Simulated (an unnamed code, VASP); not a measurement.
# Ga2O3: VASP beside the unnamed code

Contents of POSCAR:

```
Ga2O3
1.0
    2.5002355724      1.4435116808      4.4825771591
   -2.5002355724      1.4435116808      4.4825771591
    0.0000000000     -2.8870233615      4.4825771591
Ga O
4 6
Direct
    0.8557125817      0.8557125817      0.8557125817
    0.6442874183      0.6442874183      0.6442874183
    0.1442874183      0.1442874183      0.1442874183
    0.3557125817      0.3557125817      0.3557125817
    0.7500000000      0.4471967803      0.0528032197
    0.4471967803      0.0528032197      0.7500000000
    0.0528032197      0.7500000000      0.4471967803
    0.2500000000      0.5528032197      0.9471967803
    0.9471967803      0.2500000000      0.5528032197
    0.5528032197      0.9471967803      0.2500000000
```

Contents of INCAR.step1:

```
SYSTEM = Ga2O3
  PREC = Accurate
  ENCUT = 520
  EDIFF = 1E-5
  ISMEAR = 0
  SIGMA = 0.01
  LREAL = .FALSE.
  LASPH = .TRUE.
  NELM = 80
  ALGO = Normal
  ISIF = 2
  LWAVE = .TRUE.
  LCHARG = .FALSE.
  NBANDS = 55
  GGA = PE
  KPAR = 2
```

INCAR.step2

```
SYSTEM = Ga2O3
  PREC = Accurate
  ENCUT = 520
  EDIFF = 1E-6
  ISMEAR = 0
  SIGMA = 0.01
  LREAL = .FALSE.
  LASPH = .TRUE.
  NELM = 80
  ALGO = Normal
  ISIF = 2
  LWAVE = .FALSE.
  LCHARG = .FALSE.
  GGA = PE
  LHFCALC = .TRUE.
  HFSCREEN = 0.2079
  PRECFOCK = Fast
  NBANDS = 55
  ISTART = 1
  KPAR = 2
```

KPOINTS

```
Automatic mesh
0
G
  3 3 3
  0 0 0
```

Input for the unnamed code:

```yaml
crystal:
  lattice:
    - [2.5002355724, 1.4435116808, 4.4825771591]
    - [-2.5002355724, 1.4435116808, 4.4825771591]
    - [0.0, -2.8870233615, 4.4825771591]
  atoms:
    - { symbol: Ga, position: [0.8557125817, 0.8557125817, 0.8557125817] }
    - { symbol: Ga, position: [0.6442874183, 0.6442874183, 0.6442874183] }
    - { symbol: Ga, position: [0.1442874183, 0.1442874183, 0.1442874183] }
    - { symbol: Ga, position: [0.3557125817, 0.3557125817, 0.3557125817] }
    - { symbol: O, position: [0.75, 0.4471967803, 0.0528032197] }
    - { symbol: O, position: [0.4471967803, 0.0528032197, 0.75] }
    - { symbol: O, position: [0.0528032197, 0.75, 0.4471967803] }
    - { symbol: O, position: [0.25, 0.5528032197, 0.9471967803] }
    - { symbol: O, position: [0.9471967803, 0.25, 0.5528032197] }
    - { symbol: O, position: [0.5528032197, 0.9471967803, 0.25] }
scf:
  occupations: { method: fixed }
output:
  forces: false
  stress: false
  eigenvalues: true
  write_density: true
  write_potential: true
  elf: true
  volumetric_format: npy
kpoints:
  mp_grid: { grid: [3, 3, 3] }
  band_path:
    path:
      - [[0.0, 0.0, 0.0], [0.5, 0.5, 0.5], [0.764199, 0.235801, 0.5]]
      - [[0.5, -0.235801, 0.235801], [0.5, 0.0, 0.0], [0.0, 0.0, 0.0], [0.3679005, -0.3679005, 0.0]]
      - [[0.6320995, 0.0, 0.3679005], [0.5, 0.0, 0.5], [0.0, 0.0, 0.0]]
    npoints: 4
hamiltonian:
  xc: hse06
```

Alike in both runs: task single point; functional HSE06; k mesh 3 × 3 × 3; no spin polarisation.

```csv
,VASP,unnamed code
version,VASP 6.6.1,unnamed code
potentials or method,"VASP PAW PBE potentials, release 64 (Ga_d, O)","scalar-relativistic, plane waves, PAW"
plane-wave cutoff (eV),520,420
occupations,"gaussian, width 0.01 eV",fixed
valence electrons in the cell,88,88
```

The unnamed code gave:

- gap on the k mesh at the Fermi level (eV): 4.61
- least direct gap on the mesh (eV): 4.79

Problem. Estimate VASP's values.

Solution. gap on the k mesh at the Fermi level (eV): 4.61; least direct gap on the mesh (eV): 4.78.

The k mesh is coarse, so the values compare programs but aren't converged.

Run times:

- unnamed code: 143 s of wall time on 4 threads of an Arm Neoverse V2, started by `dft run input.yaml --threads 4 --pin off --max-ram 12288MiB --backend cpu --events-out ev --progress --plain --runs-dir out`.

Each run was timed once on a host shared with other jobs, which can slow it. A run may also have computed things that aren't shown. The unnamed code was a development build.
